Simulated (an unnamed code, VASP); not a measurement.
Sc in VASP and in the unnamed code

```xyz
2
Lattice="3.2269 0.0000 0.0000 -1.6135 2.7946 0.0000 0.0000 0.0000 5.0094" Properties=species:S:1:pos:R:3 pbc="T T T"
Sc    0.0000    1.8631    1.2524
Sc    1.6135    0.9315    3.7571
```

Alike in both runs: task single point; functional LDA; k mesh 11 × 11 × 6; occupations gaussian, width 0.1 eV; no spin polarisation.

|  | VASP | unnamed code |
| --- | --- | --- |
| version | VASP 6.6.1 | unnamed code |
| potentials or method | VASP PAW LDA potentials, release 64 (Sc_sv), cutoff 500 eV | plane waves (420 eV) with PAW, scalar-relativistic |
| valence electrons in the cell | 22 | 22 |

|  | VASP | unnamed code | unnamed code less VASP |
| --- | --- | --- | --- |
| pressure (GPa) | -0.1 | -0.2 | -0.08 |
| traceless stress, the component that is largest in VASP (GPa) | -0.26 | -0.26 | +0.006 |

LDA's correlation is that of Perdew and Zunger in VASP and of Perdew and Wang (1992) in the unnamed code.

How long it took:

|  | VASP | unnamed code |
| --- | --- | --- |
| wall time | not given | 1.4 s |
| run on | 1 core | 2 threads |
| processor | Intel Xeon 6975P-C (Granite Rapids) | Arm Neoverse V2 |
| launch command | `mpirun -np 1 vasp_std > vasp.out` | `dft run input.yaml --threads 2 --pin off --max-ram 5120MiB --backend cpu --events-out ev --progress --plain --runs-dir out` |

Each run was timed once on a shared host, so it is rough. A run may also have computed things that aren't shown. The unnamed code was a development build. These times show the scale of the cost.
